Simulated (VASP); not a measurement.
# H4CO in VASP: a series of runs, part 2 of 2

VASP 6.6.1. Earlier steps stand in the parts before.

## (4) Single point, r2SCAN

Contents of POSCAR:

```
H4CO
1.0
    7.3803230000      0.0000000000      0.0000000000
    0.0000000000      7.3803230000      0.0000000000
    0.0000000000      0.0000000000      7.3803230000
C O H
6 6 24
Direct
    0.2073350990      0.6549442348      0.2662756088
    0.8132299901      0.4596411295      0.5599348430
    0.4591804451      0.8516564925      0.8819261704
   -0.0294296063      0.1339778760      0.0522605853
    0.5495287943      0.0627614808      0.3688185463
    0.0428572029      1.0229227095      0.5699615044
    0.2922229827      0.7054027310      0.4232877071
    0.9663804687      0.5371716116      0.6402700803
    0.4372301863      0.6857694440      0.7886511200
    0.1405900528      0.1947069254      0.1290187435
    0.6142414092     -0.1203063877      0.3608785144
   -0.1183688031      0.9050958881      0.6067891609
    0.0764600682      0.7231797308      0.2613571249
    0.4045215907      0.7583272439      0.3977061709
    0.2820743753      0.7003623012      0.1448988073
    0.1899510360      0.5063193034      0.2560999024
    0.7514305268      0.3572607866      0.6491179316
    1.0715520174      0.5323750736      0.5644468406
    0.7004706976      0.5582817988      0.5541762874
    0.8354241407      0.4065675716      0.4213230234
    0.5805572466      0.8275925051      0.9744017979
    0.3430066679      0.7160391219      0.6987363561
    0.4888810422      0.9573700230      0.7847624013
    0.3476948096      0.9015052593      0.9648087218
   -0.1320673905      0.0906193401      0.1688408488
    0.2116845022      0.2623462415      0.0374373859
   -0.1012828300      0.2376047769     -0.0255002389
   -0.0049591325      0.0153380821     -0.0367328097
    0.4092639306      0.0646990653      0.3217474357
    0.7277188275     -0.1197644060      0.4285449295
    0.5611407522      0.1091686638      0.5088124192
    0.6388609279      0.1506167142      0.2849468783
    0.0023034222      1.1572799727      0.6127103109
   -0.0843594515      0.7766462254      0.6221949907
    0.1541395952      0.9839948739      0.6685344259
    0.0770426985      1.0161072896      0.4242226255
```

Contents of INCAR.step1:

```
SYSTEM = H4CO
ALGO = Normal
EDIFF = 1E-5
ENCUT = 580
GGA = PE
GGA_COMPAT = .FALSE.
ISMEAR = -1
LASPH = .TRUE.
LCHARG = .FALSE.
LREAL = Auto
LWAVE = .TRUE.
NBANDS = 66
NELM = 120
PREC = Accurate
SIGMA = 0.02
```

Contents of INCAR.step2:

```
SYSTEM = H4CO
ALGO = Normal
EDIFF = 1E-6
ENCUT = 580
GGA_COMPAT = .FALSE.
ISIF = 2
ISMEAR = -1
ISTART = 1
LASPH = .TRUE.
LCHARG = .TRUE.
LELF = .TRUE.
LMIXTAU = .TRUE.
LREAL = Auto
LVHAR = .TRUE.
LWAVE = .FALSE.
METAGGA = R2SCAN
NBANDS = 66
NELM = 120
PREC = Accurate
SIGMA = 0.02
```

Contents of KPOINTS:

```
k-points
0
G
  1 1 1
  0 0 0
```

Started as:

```sh
$ cat potpaw_PBE.64/C/POTCAR potpaw_PBE.64/O/POTCAR potpaw_PBE.64/H/POTCAR > POTCAR
$ cp INCAR.step1 INCAR
$ mpirun -np 1 vasp_gam > vasp.out
$ cp INCAR.step2 INCAR
$ mpirun -np 1 vasp_gam > vasp.out
```

It took 4.8 min on 1 thread of Intel Xeon 8481C, shared host; peak memory 0.53 GiB.

Results (log left out):

* Free energy: -193.7543 eV
* Pressure: -1.0 GPa
* Largest force: 2.620 eV/Å
* Band gap on the k mesh: 5.41 eV

Forces in eV/Å, atoms in the order of the input:
```
C   -0.676 -0.405 -1.894
C   -1.917 -0.254 -0.597
C    2.208 -0.137  1.105
C   -0.927 -0.957  1.119
C    0.721 -0.059 -0.082
C   -0.522 -1.570  1.122
O   -0.827 -0.508  2.176
O    0.524  0.618  0.723
O   -1.614  0.319 -0.561
O   -0.117  0.470 -0.585
O   -0.512  0.084 -0.570
O    0.873  0.759 -0.405
H   -0.483 -0.165 -0.205
H    2.212  0.775 -0.223
H   -0.105 -0.245  0.260
H   -0.084  0.328  0.067
H    0.586 -0.317 -0.181
H    0.293 -0.123 -0.347
H    0.467  0.166 -0.237
H    0.095  0.056  0.553
H   -1.078  0.615 -0.721
H    0.625 -0.883  0.122
H    0.400  0.475 -0.162
H   -0.484 -0.380  0.140
H    1.978  0.589 -1.615
H   -0.854 -0.633  0.642
H    0.232  0.192 -0.015
H   -0.259  0.302  0.338
H    0.138  0.171 -0.027
H    0.202 -0.157  0.510
H   -0.279  0.230  0.070
H   -0.653 -0.120  0.152
H   -0.239  0.328 -0.242
H    0.407  0.274  0.069
H   -0.598  0.091 -1.247
H    0.267  0.070  0.747
```

Stress tensor (GPa, compression positive):
```
-1.43  0.00  0.98
 0.00 -0.57  0.92
 0.98  0.92 -0.99
```

Levels at points of the mesh, in eV from the valence-band top:
```csv
k point,band 39,band 40,band 41,band 42,band 43,band 44,band 45,band 46
"(0.00, 0.00, 0.00)",-0.56,-0.31,-0.21,0.00,5.41,6.41,7.02,7.24
```

Caveat: the k points lie up to 0.85 Å⁻¹ apart; the atoms stand as in a frame of molecular dynamics; the PAW data sets were made with another functional, which shifts forces and pressure a little.

## (5) Single point, r2SCAN

Contents of POSCAR:

```
H4CO
1.0
    7.3803230000      0.0000000000      0.0000000000
    0.0000000000      7.3803230000      0.0000000000
    0.0000000000      0.0000000000      7.3803230000
C O H
6 6 24
Direct
    0.2013733003      0.6534131365      0.2681996438
    0.8123899184      0.4640040822      0.5515070275
    0.4652099915      0.8569137150      0.8772244792
   -0.0275326703      0.1360374065      0.0533987469
    0.5492442539      0.0619349587      0.3695502216
    0.0309065064      1.0190204412      0.5754219700
    0.2936863332      0.7001861572      0.4400349416
    0.9710821600      0.5413855193      0.6408798097
    0.4278403533      0.6837641117      0.7944909728
    0.1454272394      0.1857371283      0.1238699173
    0.6142143101     -0.1198457032      0.3563258681
   -0.1195747124      0.9110576868      0.6008951099
    0.0659591728      0.7229222894      0.2493386807
    0.4114996051      0.7430975582      0.4100769031
    0.2943909094      0.6810406536      0.1536382622
    0.1714830096      0.5080807439      0.2648122582
    0.7722832727      0.3556348415      0.6385763875
    1.0811992917      0.5183512971      0.5758555554
    0.7043187676      0.5687149465      0.5410061321
    0.8578079848      0.4006464216      0.4186673131
    0.5885650262      0.8429712358      0.9651881090
    0.3370177701      0.6968936183      0.6958232045
    0.5030267645      0.9615568316      0.7756164601
    0.3496323941      0.9031718530      0.9616110298
   -0.1151711111      0.0956868690      0.1680007772
    0.2075247926      0.2601376661      0.0317059294
   -0.0949687432      0.2541352187     -0.0160697574
   -0.0233323121      0.0226412855     -0.0349036214
    0.4043725458      0.0690484685      0.3258935957
    0.7172043825     -0.1205773785      0.4407259682
    0.5658695426      0.1230704943      0.5019969993
    0.6163822369      0.1589496828      0.2716683267
    0.0136850379      1.1580116480      0.6123851219
   -0.0623549945      0.7886104714      0.6120328338
    0.1532182264      0.9641989924      0.6487385444
    0.0750509158      1.0247654473      0.4379618616
```

Contents of INCAR.step1:

```
ALGO = Normal ; EDIFF = 1E-5
ENCUT = 580 ; GGA = PE
GGA_COMPAT = F ; ISMEAR = -1
LASPH = T ; LCHARG = F
LREAL = Auto ; LWAVE = T
NBANDS = 66 ; NELM = 120
PREC = Accurate ; SIGMA = 0.02
```

Contents of INCAR.step2:

```
ALGO = Normal ; EDIFF = 1E-6
ENCUT = 580 ; GGA_COMPAT = F
ISIF = 2 ; ISMEAR = -1
ISTART = 1 ; LASPH = T
LCHARG = F ; LMIXTAU = T
LREAL = Auto ; LWAVE = F
METAGGA = R2SCAN ; NBANDS = 66
NELM = 120 ; PREC = Accurate
SIGMA = 0.02
```

Contents of KPOINTS:

```
k-points
0
Gamma
  1 1 1
```

Started as:

```sh
$ cat potpaw_PBE.64/C/POTCAR potpaw_PBE.64/O/POTCAR potpaw_PBE.64/H/POTCAR > POTCAR
$ cp INCAR.step1 INCAR
$ mpirun -np 1 vasp_gam > vasp.out
$ cp INCAR.step2 INCAR
$ mpirun -np 1 vasp_gam > vasp.out
```

It took 2.5 min on 1 thread of Intel Xeon 8481C, shared host; peak memory 0.53 GiB.

The run converged. Its results:

```
Free energy            : -193.9363 eV
Pressure               : -1.5 GPa
Largest force          : 2.665 eV/Å
Band gap on the k mesh : 5.38 eV
```

Forces in eV/Å, atoms in the order of the input:
```
C    0.069  0.172  0.171
C    1.273  0.047 -0.960
C    0.542  0.004  0.082
C   -1.114  1.402  0.703
C   -0.810  1.064 -1.720
C    2.639  0.292  0.228
O   -2.143 -0.819 -0.765
O   -0.523  0.729  0.154
O   -0.456  0.404 -0.304
O    0.518  0.610 -0.707
O   -0.150  0.533  0.198
O   -0.263 -1.638  0.404
H    1.181 -0.043  0.364
H    1.291  0.581 -0.318
H   -0.495  0.078  0.367
H    0.145 -0.035  0.193
H   -0.701 -0.590  0.370
H    0.175 -0.117 -0.364
H    0.598 -0.586 -0.130
H   -0.756  0.805  0.859
H   -0.904 -0.185 -0.418
H    0.828  0.077  0.700
H   -0.375 -0.324  0.236
H    0.398  0.011 -0.289
H    0.389  0.231 -0.230
H   -0.454 -0.636  0.706
H    0.392 -0.764  0.349
H    0.267 -0.815 -0.892
H    0.624 -0.302  0.493
H    0.197 -0.223  0.036
H   -0.044 -0.224  0.460
H   -0.043 -0.811  0.488
H   -0.582  0.709  0.688
H   -1.042  0.075  0.171
H   -0.845  0.445 -0.163
H    0.174 -0.158 -1.165
```

Stress tensor (GPa, compression positive):
```
-2.18  0.83 -1.07
 0.83 -1.12  0.22
-1.07  0.22 -1.24
```

Levels at points of the mesh, in eV from the valence-band top:
| k point | band 38 | band 39 | band 40 | band 41 | band 42 | band 43 | band 44 | band 45 | band 46 | band 47 |
| --- | --- | --- | --- | --- | --- | --- | --- | --- | --- | --- |
| (0.00, 0.00, 0.00) | -0.69 | -0.55 | -0.48 | -0.37 | 0.00 | 5.38 | 6.51 | 6.84 | 6.95 | 7.51 |

Caveat: the k points lie up to 0.85 Å⁻¹ apart; the atoms stand as in a frame of molecular dynamics; the PAW data sets were made with another functional, which shifts forces and pressure a little.

## (6) Summary

| cell | gap on the mesh (eV) | pressure (GPa) | largest force (eV/Å) |
| --- | --- | --- | --- |
| as given, atomic positions A | 5.36 | 1.1 | 3.95 |
| as given, atomic positions B | 5.51 | 0.1 | 3.10 |
| as given, atomic positions C | 5.41 | -1.0 | 2.62 |
| as given, atomic positions D | 5.38 | -1.5 | 2.67 |

Alike in all rows: task single point; level r2SCAN; potentials or basis VASP PAW PBE potentials, release 64 (C, O, H); no spin polarisation; k mesh 1 × 1 × 1; cutoff (eV) 580; smearing fermi-dirac 0.02 eV.

Caveats: all runs use coarse meshes; the PAW data sets were made with another functional, which shifts forces and pressure a little; the atoms stand as in a frame of molecular dynamics (at least some runs).

Absolute energies hang on the potentials; compare differences alone.
